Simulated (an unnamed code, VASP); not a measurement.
# TaVN2: VASP beside the unnamed code

```
Ta V N
1.0
     3.04987    0.00000    0.00000
     0.00000    3.04987    0.00000
     0.00000    0.00000    4.29606
Ta V N
1 1 2
Direct
  0.99986 0.97620 0.00191
  0.49848 0.49410 0.49255
  0.49236 0.50189 0.00492
  0.00716 0.00028 0.49003
```

Change from the starting cell: atoms moved at random, drawn with an rms of 0.05 Å.

Alike in both runs: task single point; functional PBEsol; k mesh 9 × 9 × 6; occupations fermi-dirac, width 0.05 eV; collinear spin.

|  | VASP | unnamed code |
| --- | --- | --- |
| version | VASP 6.6.1 | unnamed code |
| potentials or method | VASP PAW PBE potentials, release 64 (Ta_pv, V_sv, N), cutoff 520 eV | all-electron LAPW, scalar-relativistic |

VASP gave:

| Property | Result |
| --- | --- |
| gap on the k mesh at the Fermi level (eV) | none |
| pressure (GPa) | -10.5 |
| traceless stress, the component that is largest in VASP (GPa) | -1.72 |
| rms of the force components (eV/Å) | 0.480 |
| net moment per atom (μB) | 0.00 |
| size of the moment on the site where the two differ most (μB) | 0.00 |

**Question.** What did the unnamed code give for the same quantities?

**Answer.** gap on the k mesh at the Fermi level (eV): none; pressure (GPa): -9.8; traceless stress, the component that is largest in VASP (GPa): -0.77; rms of the force components (eV/Å): 0.476; net moment per atom (μB): 0.23; size of the moment on the site where the two differ most (μB): 0.85.

The net moments are unlike, so the other rows may belong to different states. VASP's potentials were made for PBE, not for PBEsol. Site moments also hang on the region over which each program counts them. Atom by atom the forces differ by 0.033 eV/Å (rms over components). A gap of «none» marks a metal or a gap that the smearing closes. The unnamed code ran all-electron here, and VASP with PAW potentials.

Spin-orbit coupling is off throughout.

How long it took:

- unnamed code: 225 s of wall time on 4 threads of an Intel Xeon Platinum 8488C (Sapphire Rapids), started by `dft run input.yaml --threads 4 --pin off --max-ram 12288MiB --backend cpu --events-out ev --progress --plain --runs-dir out`.

Each time is that of a single run on a host shared with other jobs, which can slow it. A time includes anything else that the run computed. The unnamed code was a development build. These times show the scale of the cost.
